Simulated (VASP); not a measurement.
TaC:

```
Ta C
1.0
     0.00000    2.26660    2.26660
     2.26660    0.00000    2.26660
     2.26660    2.26660    0.00000
Ta C
1 1
Cartesian
  0.0000 0.0000 0.0000
  2.2666 2.2666 2.2666
```

Program: VASP 6.6.1. Alike in all runs: task single point; no spin polarisation; cell as given; k mesh 10 × 10 × 10; cutoff (eV) 600; smearing fermi-dirac 0.05 eV.

**Question.** Order these runs on this cell by their pressure, lowest first.
A. level LDA; potentials or basis VASP PAW LDA potentials, release 64 (Ta_pv, C)
B. level PBE; potentials or basis VASP PAW PBE potentials, release 64 (Ta_pv, C)
C. level revPBE; potentials or basis VASP PAW PBE potentials, release 64 (Ta_pv, C)

**Answer.** A (-23.1 GPa), B (-11.1 GPa), C (-8.3 GPa).

Caveats: the cell stands under tension; the PAW data sets were made with another functional, which shifts forces and pressure a little (at least some runs).

Time and hardware: 3 timed runs behind this (inputs of 2 atoms) needed 11 to 30 s of wall time each, on one MPI rank of Intel Xeon Platinum 8375C (Ice Lake) or Intel Xeon Platinum 8488C (Sapphire Rapids). The hosts were shared, so the times are rough.
